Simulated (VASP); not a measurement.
**ZnSnP2: single point with PBEsol**

ZnSnP2:

```
CELL_PARAMETERS angstrom
-2.74030 2.74030 5.35870
2.74030 -2.74030 5.35870
2.74030 2.74030 -5.35870
ATOMIC_POSITIONS crystal
Zn 0.75000 0.25000 0.50000
Zn 0.00000 0.00000 0.00000
Sn 0.25000 0.75000 0.50000
Sn 0.50000 0.50000 0.00000
P 0.37500 0.35049 0.47549
P 0.64951 0.12500 0.02451
P 0.10049 0.62500 0.97549
P 0.87500 0.89951 0.52451
```

```yaml
Program: VASP 6.6.1
Task: single point
Functional: PBEsol
Potentials_or_basis: VASP PAW PBE potentials, release 64 (Zn, Sn_d, P)
Cutoff: 500 eV
k_mesh: 8 × 8 × 8
Occupations: gaussian, width 0.05 eV
Spin: no spin polarisation
```

- Pressure: 9.7 GPa
- Largest force: 0.188 eV/Å
- Band gap on the k mesh: 0.82 eV (least direct gap 0.83 eV)

Forces on the atoms (eV/Å):
```
Zn   0.000  0.000  0.000
Zn   0.000  0.000  0.000
Sn   0.000  0.000  0.000
Sn   0.000  0.000  0.000
P   -0.188  0.000  0.000
P    0.000  0.188  0.000
P    0.000 -0.188  0.000
P    0.188  0.000  0.000
```

Stress tensor (GPa, compression positive):
```
 9.27  0.00  0.00
 0.00  9.27  0.00
 0.00  0.00 10.50
```

Levels at points of the mesh, in eV from the valence-band top:
```tsv
k point	band 34	band 35	band 36	band 37	band 38	band 39
(0.00, 0.00, 0.00)	-0.11	-0.11	0.00	0.83	1.21	1.29
(0.50, 0.00, 0.00)	-2.31	-1.80	-1.24	2.67	2.70	2.79
(0.50, 0.50, 0.00)	-1.46	-1.05	-1.05	1.22	1.22	2.63
(0.50, 0.50, 0.50)	-2.14	-1.85	-1.85	1.00	1.00	1.12
```

It took 8.3 min on 1 thread of Intel(R) Xeon(R) Platinum 8559C (Emerald Rapids) (shared host), peak memory 0.55 GiB.

Caveat: the cell stands under pressure; the PAW data sets were made with another functional, which shifts forces and pressure a little; spin-orbit coupling is left out, which moves the levels of the heavy elements. A k mesh can miss the band edges.
